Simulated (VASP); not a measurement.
A run of VASP 6.6.1 is set up as follows.

File INCAR:

```
SYSTEM = MgS
ALGO = Normal
EDIFF = 1E-6
ENCUT = 600
GGA = PS
GGA_COMPAT = .False.
ISIF = 2
ISMEAR = 0
LASPH = .True.
LCHARG = .False.
LNONCOLLINEAR = .True.
LORBIT = 11
LORBMOM = .True.
LREAL = .False.
LSORBIT = .True.
LWAVE = .False.
MAGMOM = 0 0 0 0 0 0
NBANDS = 20
NELM = 200
PREC = Accurate
SIGMA = 0.02
```

Contents of KPOINTS:

```
k-points
0
Gamma
  8 8 8
  0 0 0
```

File POSCAR:

```
MgS
1.0
    0.0000000000      2.8257734648      2.8257734648
    2.8257734648      0.0000000000      2.8257734648
    2.8257734648      2.8257734648      0.0000000000
Mg S
1 1
Direct
    0.0000000000      0.0000000000      0.0000000000
    0.2500000000      0.2500000000      0.2500000000
```

Potentials or basis: VASP PAW PBE potentials, release 64 (Mg, S).

Command:

```bash
$ cat potpaw_PBE.64/Mg/POTCAR potpaw_PBE.64/S/POTCAR > POTCAR
$ mpirun -np 1 vasp_ncl > vasp.out
```

Estimate the net moment.

0.00 μB per cell.

Predict the pressure.

-0.1 GPa.

Moments on the atoms (μB; x, y, z):
```
Mg  0.00 0.00 0.00
S   0.00 0.00 0.00
```

Caveat: the PAW data sets were made with another functional, which shifts forces and pressure a little.

The PBEsol single point with spin-orbit coupling behind this (2 atoms in its input) took 2.2 min (wall time) on one MPI rank of Intel Xeon 8481C. The host was shared, so the time is rough.
